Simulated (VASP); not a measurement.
SiC, 8 atoms in the cell. The cell holds a slab with vacuum, 8 atoms: a = 3.097 Å, b = 4.380 Å, c = 23.016 Å, α = 90.00°, β = 90.00°, γ = 90.00°. 

* Program: VASP 6.6.1
* Task: single point
* Functional: PBE
* Potentials or basis: VASP PAW PBE potentials, release 64 (Si, C)
* Cutoff: 520 eV
* k mesh: 12 × 8 × 1
* Occupations: gaussian, width 0.05 eV
* Spin: no spin polarisation
* Dipole correction: yes
* Further INCAR settings: ALGO = Normal; EDIFF = 1e-06; NBANDS = 26; NELMDL = -8

Potentials or basis: VASP PAW PBE potentials, release 64 (Si, C).

Run with:

```console
$ cat potpaw_PBE.64/Si/POTCAR potpaw_PBE.64/C/POTCAR > POTCAR
$ mpirun -np 1 vasp_std > vasp.out
```

Hardware: 1 thread of Oxide Virtual Turin-like Processor, with other jobs on the host.

Question: Estimate the wall time of this run.

Answer: Run time: 9.1 min on 1 thread of Oxide Virtual Turin-like Processor (shared host), peak memory 0.49 GiB. Counts: scf iterations 27, k points 35.
